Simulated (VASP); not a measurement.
KBr:

```
K Br
1.0
     4.63100    0.00000    0.00000
    -2.31550    4.01056    0.00000
     0.00000    0.00000    7.56236
K Br
2 2
Direct
  0.00000 0.00000 0.00000
  0.33333 0.66667 0.50000
  0.66667 0.33333 0.25000
  0.66667 0.33333 0.75000
```

| Property | Result |
| --- | --- |
| Program | VASP 6.6.1 |
| Task | relaxation of cell and atoms |
| Functional | PBEsol |
| Potentials or basis | VASP PAW PBE potentials, release 64 (K_sv, Br) |
| Cutoff | 600 eV |
| k mesh | 6 × 6 × 3 |
| Occupations | gaussian, width 0.02 eV |
| Spin | no spin polarisation |

At the start: pressure 0.4 GPa; volume 35.11 Å³/atom.

Where does the relaxation end?

Over 6 steps the energy falls by 13.4 meV/atom and the volume is 35.46 Å³/atom (+1.0 %); space group P6_3/mmc (No. 194, to 0.1 Å) before and after.

The path:
```csv
step,energy change (eV),largest force (eV/Å),pressure (GPa),volume (Å³)
1,0.0000,0.0000,0.38,140.46
2,-0.0247,0.0000,0.11,142.14
3,-0.0466,0.0000,-0.42,146.28
4,-0.0468,0.0000,-0.37,145.89
5,-0.0520,0.0000,-0.19,143.74
6,-0.0537,0.0000,-0.02,141.83
```

Final structure:
```
CELL_PARAMETERS angstrom
4.51171 0.00000 0.00000
-2.25586 3.90726 0.00000
0.00000 0.00000 8.04532
ATOMIC_POSITIONS crystal
K 0.00000 0.00000 0.00000
K 0.33333 0.66667 0.50000
Br 0.66667 0.33333 0.25000
Br 0.66667 0.33333 0.75000
```

Caveat: the PAW data sets were made with another functional, which shifts forces and pressure a little.

The PBEsol cell relaxation behind this (4 atoms in its input) took 2.5 min of wall time on one MPI rank of AMD EPYC 9R45 (Zen 5). Command: `mpirun -np 1 vasp_std > vasp.out`. The host was shared with other jobs.
